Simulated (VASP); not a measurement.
## Mg15NO16 (a cell with a defect): single point with PBE

System: Mg15NO16 (a cell with a defect).

```
Mg N O
1.0
    -4.25438    4.25438    4.25438
     4.25438   -4.25438    4.25438
     4.25438    4.25438   -4.25438
Mg N O
15 1 16
Cartesian
  -0.1434 -0.0008 0.0714
  4.1106 2.2025 -2.1307
  4.4151 0.0479 -0.1700
  4.4145 -2.2935 2.1721
  2.2202 4.2545 -2.1317
  2.1224 2.2660 0.0718
  2.1229 -2.0517 4.3894
  -0.0804 4.2538 0.1349
  0.0817 2.0412 2.1246
  0.0822 0.0001 4.1642
  4.1738 2.2657 2.1232
  -2.1313 4.2540 2.0261
  -2.1804 1.9614 4.0846
  2.1234 4.1577 2.1226
  2.1222 2.0410 4.1640
  2.6408 -0.5201 1.6073
  2.0952 2.1381 -2.0582
  2.1871 -0.0671 0.5141
  2.1881 -1.6147 2.0603
  6.3501 0.0720 0.0069
  -0.0062 2.1286 -0.0185
  -0.1035 -0.0021 2.1217
  4.2482 2.1121 -0.0024
  3.7328 -0.0649 2.0619
  -2.2047 2.1377 2.1499
  2.0493 4.2810 0.0068
  2.1240 2.2267 2.1218
  2.1240 -0.0015 4.3498
  0.0100 6.3824 -0.0025
  -0.0161 4.3267 2.1502
  -0.0681 2.1895 4.3142
  -0.0152 0.0263 6.4511
```

- Program: VASP 6.6.1
- Task: single point
- Functional: PBE
- Potentials or basis: VASP PAW PBE potentials, release 64 (Mg, N, O)
- Cutoff: 520 eV
- k mesh: 1 × 1 × 1
- Occupations: fermi-dirac, width 0.01 eV
- Spin: no spin polarisation
- Dipole correction: no
- Charge: 3
- Further INCAR settings: LREAL = Auto; ALGO = Normal; EDIFF = 1e-06; NBANDS = 88; NELECT = 128.0

- Largest force: 0.518 eV/Å

Forces on the atoms (eV/Å):
```
Mg   0.021  0.014  0.008
Mg   0.022  0.001  0.007
Mg  -0.039 -0.012  0.053
Mg  -0.028  0.044 -0.013
Mg  -0.046 -0.010  0.000
Mg  -0.016 -0.020  0.000
Mg  -0.012 -0.002 -0.022
Mg   0.000  0.014 -0.021
Mg  -0.017  0.011 -0.011
Mg  -0.020 -0.001  0.016
Mg   0.002 -0.023  0.013
Mg  -0.001 -0.001  0.038
Mg   0.009  0.039  0.045
Mg  -0.001  0.038 -0.001
Mg   0.002  0.016  0.022
N   -0.230  0.220  0.230
O    0.026 -0.016 -0.004
O   -0.140  0.149 -0.476
O   -0.139 -0.454  0.137
O    0.022 -0.002 -0.016
O    0.015 -0.021  0.062
O   -0.016 -0.022 -0.023
O    0.014  0.055 -0.014
O    0.469  0.139  0.133
O    0.007 -0.013 -0.023
O    0.013 -0.024 -0.014
O    0.026  0.016 -0.027
O    0.024 -0.027  0.019
O   -0.061 -0.013 -0.013
O    0.015 -0.008 -0.027
O    0.063 -0.056 -0.067
O    0.015 -0.027 -0.010
```

Levels at points of the mesh, in eV from the Fermi level:
```csv
k point,band 61,band 62,band 63,band 64,band 65,band 66,band 67,band 68
"(0.00, 0.00, 0.00)",-0.70,-0.68,-0.33,-0.33,0.53,3.24,6.05,6.06
```

It took 83 s on 1 thread of Intel Xeon 8481C, on a shared host, peak memory 0.39 GiB.

Caveat: the k points lie up to 1.04 Å⁻¹ apart, too coarse for converged energies, forces and pressures; the cell carries a net charge on a neutralising background, which shifts energy and pressure; the cell is charged against a uniform background, so pressure and absolute levels hang on convention.
